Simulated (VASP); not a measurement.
# BN in VASP: further runs

The runs below take BN through single point, with PBE+D3(BJ).

Everything below comes from runs of VASP 6.6.1. Logs are shortened: lines on timing, memory, paths and dates and some standing lists are left out, and cuts for length are marked.

### Step 1. The cell of the first run

The cell holds a slab with vacuum, 2 atoms: a = 2.630 Å, b = 2.630 Å, c = 28.000 Å, α = 90.00°, β = 90.00°, γ = 120.00°.

### Step 2. Single point, PBE+D3(BJ)

INCAR

```
SYSTEM = BN
PREC = Accurate
ENCUT = 520
EDIFF = 1E-6
ISMEAR = 0
SIGMA = 0.1
LREAL = .FALSE.
LASPH = .TRUE.
NELM = 120
ALGO = Normal
ISIF = 2
LWAVE = .FALSE.
LCHARG = .FALSE.
LDIPOL = .TRUE.
IDIPOL = 3
DIPOL = 0.5 0.5 0.500
GGA = PE
IVDW = 12
NBANDS = 11
GGA_COMPAT = .FALSE.
NELMDL = -8
```

KPOINTS

```
regular mesh
0
G
  9 9 1
  0 0 0
```

POSCAR

```
BN
1.0
    2.6304372260      0.0000000000      0.0000000000
   -1.3152186130      2.2780254608      0.0000000000
    0.0000000000      0.0000000000     28.0000000000
B N
1 1
Direct
    0.3333333333      0.6666666667      0.5055357143
    0.6666666667      0.3333333333      0.4944642857
```

Potentials or basis: VASP PAW PBE potentials, release 64 (B, N).

The run is started by

```console
$ cat potpaw_PBE.64/B/POTCAR potpaw_PBE.64/N/POTCAR > POTCAR
$ mpirun -np 1 vasp_std > vasp.out
```

OUTCAR:

```text
SYSTEM = BN
   PREC = Accurate
   ENCUT = 520
   EDIFF = 1E-6
   ISMEAR = 0
   LREAL = .FALSE.
   LASPH = .TRUE.
   NELM = 120
   ISIF = 2
   GGA = PE
   IVDW = 12
   NELMDL = -8
 IVDW          = 12

 ion  position               nearest neighbor table
   1  0.333  0.667  0.506-   2 1.55   2 1.55   2 1.55
   2  0.667  0.333  0.494-   1 1.55   1 1.55   1 1.55

  LATTYP: Found a hexagonal cell.
 ALAT       =     2.6304372260
 C/A-ratio  =    10.6446182115

  Lattice vectors:

 A1 = (   2.6304372260,   0.0000000000,   0.0000000000)
 A2 = (  -1.3152186130,   2.2780254608,   0.0000000000)
 A3 = (   0.0000000000,   0.0000000000,  28.0000000000)

Analysis of symmetry for initial positions (statically):
=====================================================================
 Subroutine PRICEL returns:
 Original cell was already a primitive cell.

 Routine SETGRP: Setting up the symmetry group for a
 hexagonal supercell.

 Subroutine GETGRP returns: Found  6 space group operations
 (whereof  6 operations were pure point group operations)
 out of a pool of 24 trial point group operations.

The static configuration has the point symmetry C_3v.

Analysis of symmetry for dynamics (positions and initial velocities):
=====================================================================
 Subroutine PRICEL returns:
 Original cell was already a primitive cell.

 Routine SETGRP: Setting up the symmetry group for a
 hexagonal supercell.

 Subroutine GETGRP returns: Found  6 space group operations
 (whereof  6 operations were pure point group operations)
 out of a pool of 24 trial point group operations.

The dynamic configuration has the point symmetry C_3v.

 Subroutine INISYM returns: Found  6 space group operations
 (whereof  6 operations are pure point group operations),
 and found     1 'primitive' translations

----------------------------------------------------------------------------------------

                                     Primitive cell

  volume of cell :     167.7817

  direct lattice vectors                    reciprocal lattice vectors
     2.630437226  0.000000000  0.000000000     0.380164936  0.219488328  0.000000000
    -1.315218613  2.278025461  0.000000000     0.000000000  0.438976656  0.000000000
     0.000000000  0.000000000 28.000000000     0.000000000  0.000000000  0.035714286

  length of vectors
     2.630437226  2.630437226 28.000000000     0.438976656  0.438976656  0.035714286

  position of ions in fractional coordinates (direct lattice)
     0.333333333  0.666666667  0.505535714
     0.666666667  0.333333333  0.494464286

  ion indices of the primitive-cell ions
   primitive index   ion index
                 1           1
                 2           2

----------------------------------------------------------------------------------------

 KPOINTS: regular mesh

Automatic generation of k-mesh.
 Grid dimensions read from file:
 generate k-points for:    9    9    1

 Generating k-lattice:

  Cartesian coordinates                     Fractional coordinates (reciprocal lattice)
     0.042240548  0.024387592  0.000000000     0.111111111  0.000000000  0.000000000
     0.000000000  0.048775184  0.000000000     0.000000000  0.111111111  0.000000000
     0.000000000  0.000000000  0.035714286     0.000000000  0.000000000  1.000000000

  Length of vectors
     0.048775184  0.048775184  0.035714286

  Shift w.r.t. Gamma in fractional coordinates (k-lattice)
     0.000000000  0.000000000  0.000000000

 Subroutine IBZKPT returns following result:
 ===========================================

 Found     12 irreducible k-points:

 Following reciprocal coordinates:
            Coordinates               Weight
  0.000000  0.000000  0.000000      1.000000
  0.111111  0.000000  0.000000      6.000000
  0.222222  0.000000  0.000000      6.000000
  0.333333  0.000000  0.000000      6.000000
  0.444444  0.000000  0.000000      6.000000
  0.111111  0.111111  0.000000      6.000000
  0.222222  0.111111  0.000000     12.000000
  0.333333  0.111111  0.000000     12.000000
  0.444444  0.111111  0.000000      6.000000
  0.222222  0.222222  0.000000      6.000000
  0.333333  0.222222  0.000000     12.000000
  0.333333  0.333333  0.000000      2.000000
   k-points           NKPTS =     12   k-points in BZ     NKDIM =     12   number of bands    NBANDS=     11
   number of dos      NEDOS =    301   number of ions     NIONS =      2
   total plane-waves  NPLWV =  84000
   dimension x,y,z NGX =    20 NGY =   20 NGZ =  210
   dimension x,y,z NGXF=    40 NGYF=   40 NGZF=  420
   ions per type =               1   1
   NGX,Y,Z   is equivalent  to a cutoff of  12.64, 12.64, 12.47 a.u.
   NGXF,Y,Z  is equivalent  to a cutoff of  25.28, 25.28, 24.94 a.u.
 SYSTEM =  BN
   PREC   = accura    normal or accurate (medium, high low for compatibility)
   ISTART =      0    job   : 0-new  1-cont  2-samecut
   ICHARG =      2    charge: 1-file 2-atom 10-const
   ISPIN  =      1    spin polarized calculation?
   LNONCOLLINEAR =      F non collinear calculations
   LSORBIT =      F    spin-orbit coupling
   LASPH  =      T    aspherical Exc in radial PAW
   ENCUT  =  520.0 eV  38.22 Ry    6.18 a.u.   4.89  4.89 52.06*2*pi/ulx,y,z
   NELM   =    120;   NELMIN=  2; NELMDL= -8     # of ELM steps
   EDIFF  = 0.1E-05   stopping-criterion for ELM
   LREAL  =      F    real-space projection
   EDIFFG = 0.1E-04   stopping-criterion for IOM
   NSW    =      0    number of steps for IOM
   IBRION =     -1    ionic relax: 0-MD 1-quasi-New 2-CG
   NFREE  =      0    steps in history (QN), initial steepest desc. (CG)
   ISIF   =      2    stress and relaxation
   ISYM   =      2    0-nonsym 1-usesym 2-fastsym
   POTIM  = 0.5000    time-step for ionic-motion
   TEBEG  =    0.0;   TEEND  =   0.0 temperature during run
   PSTRESS=    0.0 pullay stress
   NELECT =       8.0000    total number of electrons
   NUPDOWN=      -1.0000    fix difference up-down
   EMIN   =  10.00;   EMAX   =-10.00  energy-range for DOS
   EFERMI =   0.00;   METHOD = LEGACY
   ISMEAR =     0;   SIGMA  =   0.10  broadening in eV -4-tet -1-fermi 0-gaus
   EFERMI_NEDOS =   21; number of points for ismear=-14 and -15
   IALGO  =     38    algorithm
   IMIX   =      4    mixing-type and parameters
     AMIX     =   0.40;   BMIX     =  1.00
     AMIX_MAG =   1.60;   BMIX_MAG =  1.00
  volume/ion in A,a.u.               =      83.89       566.12
  Fermi-wavevector in a.u.,A,eV,Ry     =   0.593640  1.121817  4.794811  0.352409
  Thomas-Fermi vector in A             =   1.642917
   LORBIT       =      0    0 simple, 1 ext, 2 COOP (PROOUT), +10 PAW based schemes
   GGA     = PE    functional components
   LHFCALC =     F    Hartree Fock is set to
   AEXX    =    0.0000 exact exchange contribution
   IVDW    =    12    specifies the selected vdW correction
   LEPSILON=     F    determine dielectric tensor
   LRPA    =     F    only Hartree local field effects (RPA)
 non-spin polarized calculation
 Gauss-broadening in eV      SIGMA  =   0.10
  energy-cutoff  :      520.00
  volume of cell :      167.78
 maximum number of plane-waves:      4599
 NGX is ok and might be reduce to    20
   NGX =  9   NGY =  9   NGZ =105

 dipolmoment           0.000000      0.000000      0.000000 electrons x Angstroem

 number of electron       8.0000000 magnetization

 dipolmoment           0.000000      0.000000     -0.066360 electrons x Angstroem

 Free energy of the ion-electron system (eV)
  ---------------------------------------------------
  ext. energy  EPLUGINS =         0.00000000
  ---------------------------------------------------
  free energy    TOTEN  =       -16.67360760 eV

  energy without entropy =      -16.67360760  energy(sigma->0) =      -16.67360760

 E-fermi :  -4.7551     XC(G=0):  -1.5419

 val. band max:       -5.2098851711   @ k =   0.3333   0.3333   0.0000
 cond. band min:      -1.4626646398   @ k =   0.0000   0.0000   0.0000
 fundamental gap:      3.7472205313
 Fermi energy:        -4.7551327142

 k-point     1 :       0.0000    0.0000    0.0000
  band No.  band energies     occupation
      1     -21.7334      2.00000
      2      -9.6085      2.00000
      3      -6.0398      2.00000
      4      -6.0398      2.00000
      5      -1.4627      0.00000
      6       0.0163      0.00000
      7       0.5534      0.00000
      8       1.3472      0.00000
      9       1.7580      0.00000
     10       2.3374      0.00000
     11       2.5571      0.00000

 k-point     2 :       0.1111    0.0000    0.0000
  band No.  band energies     occupation
      1     -21.5183      2.00000
      2      -9.3353      2.00000
      3      -6.9964      2.00000
      4      -6.4143      2.00000
      5      -1.1493      0.00000
      6       0.3705      0.00000
      7       0.9011      0.00000
      8       1.7031      0.00000
      9       2.0915      0.00000
     10       2.6622      0.00000
     11       2.9043      0.00000

 k-point     3 :       0.2222    0.0000    0.0000
  band No.  band energies     occupation
      1     -20.8993      2.00000
      2      -9.1132      2.00000
      3      -8.5193      2.00000
      4      -7.2176      2.00000
      5      -0.4454      0.00000
      6       1.4095      0.00000
      7       1.8779      0.00000
      8       2.7251      0.00000
      9       2.9657      0.00000
     10       3.5127      0.00000
     11       3.9011      0.00000
[... 99 lines left out ...]
 k-point    11 :       0.3333    0.2222    0.0000
  band No.  band energies     occupation
      1     -18.8028      2.00000
      2     -12.3619      2.00000
      3     -10.4440      2.00000
      4      -5.6357      2.00000
      5      -1.1682      0.00000
      6       5.1504      0.00000
      7       6.3617      0.00000
      8       6.8525      0.00000
      9       7.2888      0.00000
     10       7.8235      0.00000
     11       8.2039      0.00000

 k-point    12 :       0.3333    0.3333    0.0000
  band No.  band energies     occupation
      1     -18.5336      2.00000
      2     -11.8174      2.00000
      3     -11.7258      2.00000
      4      -5.2099      2.00000
      5      -1.3855      0.00000
      6       5.3318      0.00000
      7       7.8085      0.00000
      8       8.0440      0.00000
      9       9.2755      0.00000
     10       9.4128      0.00000
     11       9.6818      0.00000

------------------------ aborting loop because EDIFF is reached ----------------------------------------

 vacuum level on the upper side and lower side of the slab       (xc-potential included)        -0.992         0.974

 Edisp (eV)   -0.13955

 E8    (eV) :    -0.0448

  FORCE on cell =-STRESS in cart. coord.  units (eV):
  Direction    XX          YY          ZZ          XY          YZ          ZX
  --------------------------------------------------------------------------------------
  -------------------------------------------------------------------------------------
  Total      -4.85271    -4.85271    -1.38762     0.00000    -0.00000     0.00000
  in kB     -46.33936   -46.33936   -13.25059     0.00000    -0.00000     0.00000
  external pressure =      -35.31 kB  Pullay stress =        0.00 kB

 VOLUME and BASIS-vectors are now :
 -----------------------------------------------------------------------------
  energy-cutoff  :      520.00
  volume of cell :      167.78
      direct lattice vectors                 reciprocal lattice vectors
     2.630437226  0.000000000  0.000000000     0.380164936  0.219488328  0.000000000
    -1.315218613  2.278025461  0.000000000     0.000000000  0.438976656  0.000000000
     0.000000000  0.000000000 28.000000000     0.000000000  0.000000000  0.035714286

 POSITION                                       TOTAL-FORCE (eV/Angst)
 -----------------------------------------------------------------------------------
     -0.00000      1.51868     14.15500         0.000000     -0.000000     -4.431167
      1.31522      0.75934     13.84500        -0.000000      0.000000      4.431167
 -----------------------------------------------------------------------------------
    total drift:                                0.000000     -0.000000     -0.000189

  FREE ENERGIE OF THE ION-ELECTRON SYSTEM (eV)
  ---------------------------------------------------
  free  energy   TOTEN  =       -16.8131603880 eV

  energy  without entropy=      -16.8131603880  energy(sigma->0) =      -16.81316039

 vacuum level on the upper side and lower side of the slab        -0.095         1.910
```

It took 44 s on 1 thread of Intel Xeon Platinum 8488C (Sapphire Rapids), shared host; peak memory 0.28 GiB.

What came out:

```yaml
Free_energy: -16.8132 eV
Largest_force: 4.431 eV/Å
Band_gap_on_the_k_mesh: 3.75 eV, indirect (least direct gap 3.82 eV)
Dispersion_energy_per_atom: -0.070 eV
```

Forces on the atoms (eV/Å):
```
B    0.000  0.000 -4.431
N    0.000  0.000  4.431
```

### Step 3. Single point, PBE+D3(BJ)

INCAR is that of step 2.

KPOINTS is that of step 2.

POSCAR is that of step 2.

Potentials or basis: VASP PAW PBE potentials, release 64 (B, N).

The run is started by

```console
$ cat potpaw_PBE.64/B/POTCAR potpaw_PBE.64/N/POTCAR > POTCAR
$ mpirun -np 1 vasp_std > vasp.out
```

OUTCAR:

```text
SYSTEM = BN
   PREC = Accurate
   ENCUT = 520
   EDIFF = 1E-6
   ISMEAR = 0
   LREAL = .FALSE.
   LASPH = .TRUE.
   NELM = 120
   ISIF = 2
   GGA = PE
   IVDW = 12
   NELMDL = -8
 IVDW          = 12

 ion  position               nearest neighbor table
   1  0.333  0.667  0.506-   2 1.55   2 1.55   2 1.55
   2  0.667  0.333  0.494-   1 1.55   1 1.55   1 1.55

  LATTYP: Found a hexagonal cell.
 ALAT       =     2.6304372260
 C/A-ratio  =    10.6446182115

  Lattice vectors:

 A1 = (   2.6304372260,   0.0000000000,   0.0000000000)
 A2 = (  -1.3152186130,   2.2780254608,   0.0000000000)
 A3 = (   0.0000000000,   0.0000000000,  28.0000000000)

Analysis of symmetry for initial positions (statically):
=====================================================================
 Subroutine PRICEL returns:
 Original cell was already a primitive cell.

 Routine SETGRP: Setting up the symmetry group for a
 hexagonal supercell.

 Subroutine GETGRP returns: Found  6 space group operations
 (whereof  6 operations were pure point group operations)
 out of a pool of 24 trial point group operations.

The static configuration has the point symmetry C_3v.

Analysis of symmetry for dynamics (positions and initial velocities):
=====================================================================
 Subroutine PRICEL returns:
 Original cell was already a primitive cell.

 Routine SETGRP: Setting up the symmetry group for a
 hexagonal supercell.

 Subroutine GETGRP returns: Found  6 space group operations
 (whereof  6 operations were pure point group operations)
 out of a pool of 24 trial point group operations.

The dynamic configuration has the point symmetry C_3v.

 Subroutine INISYM returns: Found  6 space group operations
 (whereof  6 operations are pure point group operations),
 and found     1 'primitive' translations

----------------------------------------------------------------------------------------

                                     Primitive cell

[... 112 lines left out ...]
 maximum number of plane-waves:      4599
 NGX is ok and might be reduce to    20
   NGX =  9   NGY =  9   NGZ =105

 dipolmoment           0.000000      0.000000      0.000000 electrons x Angstroem

 number of electron       8.0000000 magnetization

 dipolmoment           0.000000      0.000000     -0.066360 electrons x Angstroem

 Free energy of the ion-electron system (eV)
  ---------------------------------------------------
  ext. energy  EPLUGINS =         0.00000000
  ---------------------------------------------------
  free energy    TOTEN  =       -16.67360760 eV

  energy without entropy =      -16.67360760  energy(sigma->0) =      -16.67360760

 E-fermi :  -4.7551     XC(G=0):  -1.5419

 val. band max:       -5.2098851711   @ k =   0.3333   0.3333   0.0000
 cond. band min:      -1.4626646398   @ k =   0.0000   0.0000   0.0000
 fundamental gap:      3.7472205313
 Fermi energy:        -4.7551327142

 k-point     1 :       0.0000    0.0000    0.0000
  band No.  band energies     occupation
      1     -21.7334      2.00000
      2      -9.6085      2.00000
      3      -6.0398      2.00000
      4      -6.0398      2.00000
      5      -1.4627      0.00000
      6       0.0163      0.00000
      7       0.5534      0.00000
      8       1.3472      0.00000
      9       1.7580      0.00000
     10       2.3374      0.00000
     11       2.5571      0.00000
[... 141 lines left out ...]
 k-point    12 :       0.3333    0.3333    0.0000
  band No.  band energies     occupation
      1     -18.5336      2.00000
      2     -11.8174      2.00000
      3     -11.7258      2.00000
      4      -5.2099      2.00000
      5      -1.3855      0.00000
      6       5.3318      0.00000
      7       7.8085      0.00000
      8       8.0440      0.00000
      9       9.2755      0.00000
     10       9.4128      0.00000
     11       9.6818      0.00000

------------------------ aborting loop because EDIFF is reached ----------------------------------------

 vacuum level on the upper side and lower side of the slab       (xc-potential included)        -0.992         0.974

 Edisp (eV)   -0.13955

 E8    (eV) :    -0.0448

  FORCE on cell =-STRESS in cart. coord.  units (eV):
  Direction    XX          YY          ZZ          XY          YZ          ZX
  --------------------------------------------------------------------------------------
  -------------------------------------------------------------------------------------
  Total      -4.85271    -4.85271    -1.38762     0.00000    -0.00000     0.00000
  in kB     -46.33936   -46.33936   -13.25059     0.00000    -0.00000     0.00000
  external pressure =      -35.31 kB  Pullay stress =        0.00 kB

 VOLUME and BASIS-vectors are now :
 -----------------------------------------------------------------------------
  energy-cutoff  :      520.00
  volume of cell :      167.78
      direct lattice vectors                 reciprocal lattice vectors
     2.630437226  0.000000000  0.000000000     0.380164936  0.219488328  0.000000000
    -1.315218613  2.278025461  0.000000000     0.000000000  0.438976656  0.000000000
     0.000000000  0.000000000 28.000000000     0.000000000  0.000000000  0.035714286

 POSITION                                       TOTAL-FORCE (eV/Angst)
 -----------------------------------------------------------------------------------
     -0.00000      1.51868     14.15500         0.000000     -0.000000     -4.431167
      1.31522      0.75934     13.84500        -0.000000      0.000000      4.431167
 -----------------------------------------------------------------------------------
    total drift:                                0.000000     -0.000000     -0.000189

  FREE ENERGIE OF THE ION-ELECTRON SYSTEM (eV)
  ---------------------------------------------------
  free  energy   TOTEN  =       -16.8131603880 eV

  energy  without entropy=      -16.8131603880  energy(sigma->0) =      -16.81316039

 vacuum level on the upper side and lower side of the slab        -0.095         1.910
```

OSZICAR:

```text
N       E                     dE             d eps       ncg     rms          rms(c)
DAV:   1     0.667225231582E+02    0.66723E+02   -0.27529E+03   264   0.491E+02
DAV:   2    -0.106646213871E+02   -0.77387E+02   -0.64321E+02   426   0.104E+02
DAV:   3    -0.180465238116E+02   -0.73819E+01   -0.73767E+01   356   0.503E+01
[... 16 lines left out ...]
DAV:  20    -0.166735742753E+02   -0.53315E-04   -0.50709E-06   316   0.707E-03    0.111E-03
DAV:  21    -0.166735922705E+02   -0.17995E-04   -0.74748E-07   328   0.279E-03    0.648E-04
DAV:  22    -0.166736022313E+02   -0.99608E-05   -0.29469E-07   314   0.213E-03    0.474E-04
DAV:  23    -0.166736069853E+02   -0.47539E-05   -0.56693E-08   328   0.111E-03    0.175E-04
DAV:  24    -0.166736076027E+02   -0.61745E-06   -0.45899E-09   351   0.337E-04
   1 F= -.16813160E+02 E0= -.16813160E+02  d E =-.145469E-11
```

Run time: 25 s. Hardware: 1 thread of Intel Xeon 6975P-C (Granite Rapids), shared host; peak memory 0.27 GiB.

Results:

| Property | Result |
| --- | --- |
| Free energy | -16.8132 eV |
| Largest force | 4.431 eV/Å |
| Band gap on the k mesh | 3.75 eV, indirect (least direct gap 3.82 eV) |
| Dispersion energy per atom | -0.070 eV |

Forces in eV/Å, atoms in the order of the input:
```
B    0.000  0.000 -4.431
N    0.000  0.000  4.431
```
